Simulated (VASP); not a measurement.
Input of a VASP 6.6.1 run:

Contents of INCAR:

```
PREC     = Accurate       # precision mode
ENCUT    = 550            # plane-wave cutoff, eV
EDIFF    = 1E-6           # SCF threshold, eV
ISMEAR   = 0              # smearing method
SIGMA    = 0.1            # smearing width, eV
LREAL    = False          # projectors in reciprocal space
LASPH    = True           # aspherical terms in the spheres
NELM     = 300            # most SCF steps
ALGO     = All            # electronic algorithm
ISIF     = 2              # what is computed and relaxed
LWAVE    = False          # write WAVECAR
LCHARG   = False          # write CHGCAR
GGA      = PE             # functional
NBANDS   = 35             # bands
GGA_COMPAT= False        
ISEARCH  = 1            
KPAR     = 4
```

KPOINTS

```
Automatic mesh
0
Gamma
  6 6 4
```

The input POSCAR:

```
Zr3TiTe
1.0
    4.6669044800      0.0000000000      0.0000000000
   -2.3334522400      4.0416578300      0.0000000000
    0.0000000000      0.0000000000      6.4678174200
Zr Ti Te
3 1 1
Direct
    0.5000000000      0.0000000000      0.0000000000
    0.0000000000      0.5000000000      0.0000000000
    0.5000000000      0.5000000000      0.0000000000
    0.0000000000      0.0000000000      0.0000000000
    0.0000000000      0.0000000000      0.5000000000
```

Potentials or basis: VASP PAW PBE potentials, release 64 (Zr_sv, Ti_sv, Te).

Command:

```console
$ cat potpaw_PBE.64/Zr_sv/POTCAR potpaw_PBE.64/Ti_sv/POTCAR potpaw_PBE.64/Te/POTCAR > POTCAR
$ mpirun -np 4 vasp_std > vasp.out
```

Q: What does it give for the pressure?

A: 38.7 GPa.

Q: Estimate the band gap on the k mesh.

A: Zero (bands 27 and 28 overlap by 0.81 eV).

Stress tensor (GPa, compression positive):
```
 64.65   0.00   0.00
  0.00  64.65   0.00
  0.00   0.00 -13.14
```

Caveat: the stress differs along the axes, from -13 to 65 GPa; spin-orbit coupling is left out, which moves the levels of the heavy elements.

Cost: the PBE single point behind this (5 atoms in its input) took 58 s of wall time on 4 MPI ranks of AMD EPYC 9R45 (Zen 5). The host was shared with other jobs.
